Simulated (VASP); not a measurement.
## H: single point with revPBE+D3(BJ)

H:

```
H
1.0
     0.00000    1.12641    1.12641
     1.12641    0.00000    1.12641
     1.12641    1.12641    0.00000
H
1
Direct
  0.00000 0.00000 0.00000
```

```json
{"Program": "VASP 6.6.1", "Task": "single point", "Functional": "revPBE", "Dispersion": "D3(BJ)", "Potentials or basis": "VASP PAW PBE potentials, release 64 (H)", "Cutoff": "520 eV", "k mesh": "25 × 25 × 25", "Occupations": "fermi-dirac, width 0.05 eV", "Spin": "no spin polarisation"}
```

```json
{
 "Pressure": "-19.1 GPa",
 "Dispersion energy per atom": "-0.403 eV"
}
```

Levels at points of the mesh, in eV from the Fermi level:
| k point | band 1 | band 2 |
| --- | --- | --- |
| (0.00, 0.00, 0.00) | -16.89 | 56.94 |

It took 2.6 s on 1 thread of Intel Xeon 6975P-C, with other jobs on the host, peak memory 0.12 GiB.

Caveat: three body term missing; the PAW data sets were made with another functional, which shifts forces and pressure a little; pairwise dispersion overbinds metals, which lowers pressure and volume.
